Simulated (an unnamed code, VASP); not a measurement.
## SiO2 in VASP and in the unnamed code

File INCAR:

```
PREC = Accurate
ENCUT = 520
EDIFF = 1E-7
ISMEAR = 0
SIGMA = 0.05
LREAL = F
LASPH = T
NELM = 80
ALGO = Normal
ISIF = 2
LWAVE = F
LCHARG = F
NBANDS = 25
```

KPOINTS

```
Automatic mesh
0
Gamma
  6 6 8
```

POSCAR

```
SiO2
1.0
    4.2549000000      0.0000000000      0.0000000000
    0.0000000000      4.2549000000      0.0000000000
    0.0000000000      0.0000000000      2.5336000000
Si O
2 4
Direct
    0.5000000000      0.5000000000      0.5000000000
    0.0000000000      0.0000000000      0.0000000000
    0.6944252994      0.6944252994      0.0000000000
    0.1944252994      0.8055747006      0.5000000000
    0.3055747006      0.3055747006      0.0000000000
    0.8055747006      0.1944252994      0.5000000000
```

Input for the unnamed code:

```yaml
crystal:
  lattice:
    - [4.2549, 0.0, 0.0]
    - [0.0, 4.2549, 0.0]
    - [0.0, 0.0, 2.5336]
  atoms:
    - { symbol: Si, position: [0.5, 0.5, 0.5] }
    - { symbol: Si, position: [0.0, 0.0, 0.0] }
    - { symbol: O, position: [0.6944252994, 0.6944252994, 0.0] }
    - { symbol: O, position: [0.1944252994, 0.8055747006, 0.5] }
    - { symbol: O, position: [0.3055747006, 0.3055747006, 0.0] }
    - { symbol: O, position: [0.8055747006, 0.1944252994, 0.5] }
basis:
  ecutwfc: 520.0
kpoints:
  mp_grid: { grid: [6, 6, 8] }
hamiltonian:
  xc: lda
  pseudopotentials: { kind: paw, paw: { folder: soft_1 } }
scf:
  occupations: { method: gaussian, width: 0.05 }
output:
  forces: true
  stress: true
  eigenvalues: true
```

Alike in both runs: task single point; functional LDA; k mesh 6 × 6 × 8; occupations gaussian, width 0.05 eV; no spin polarisation.

|  | VASP | unnamed code |
| --- | --- | --- |
| version | VASP 6.6.1 | unnamed code |
| potentials or method | VASP PAW LDA potentials, release 64 (Si, O), cutoff 520 eV | scalar-relativistic, plane waves, PAW |
| valence electrons in the cell | 32 | 32 |

The unnamed code gave:

| Item | Value |
| --- | --- |
| gap on the k mesh at the Fermi level (eV) | 6.02 |
| least direct gap on the mesh (eV) | 6.02 |
| pressure (GPa) | 5.1 |
| traceless stress, the component that is largest in VASP (GPa) | 25.83 |
| rms of the force components (eV/Å) | 0.196 |

Q: What did VASP give for the same quantities?

A: gap on the k mesh at the Fermi level (eV): 6.01; least direct gap on the mesh (eV): 6.01; pressure (GPa): 6.3; traceless stress, the component that is largest in VASP (GPa): 26.79; rms of the force components (eV/Å): 0.164.

LDA's correlation is that of Perdew and Zunger in VASP and of Perdew and Wang (1992) in the unnamed code. Atom by atom the forces differ by 0.031 eV/Å (rms over components).

Time and hardware:

- unnamed code: 3.7 s of wall time on 2 threads of an Arm Neoverse N1, started by `dft run input.yaml --threads 2 --pin off --max-ram 4096MiB --backend cpu --events-out ev --progress --plain --runs-dir out`.

Each time is that of a single run on a host shared with other jobs, which can slow it. A run may also have computed things that aren't shown. The unnamed code was a development build. These times show the scale of the cost.
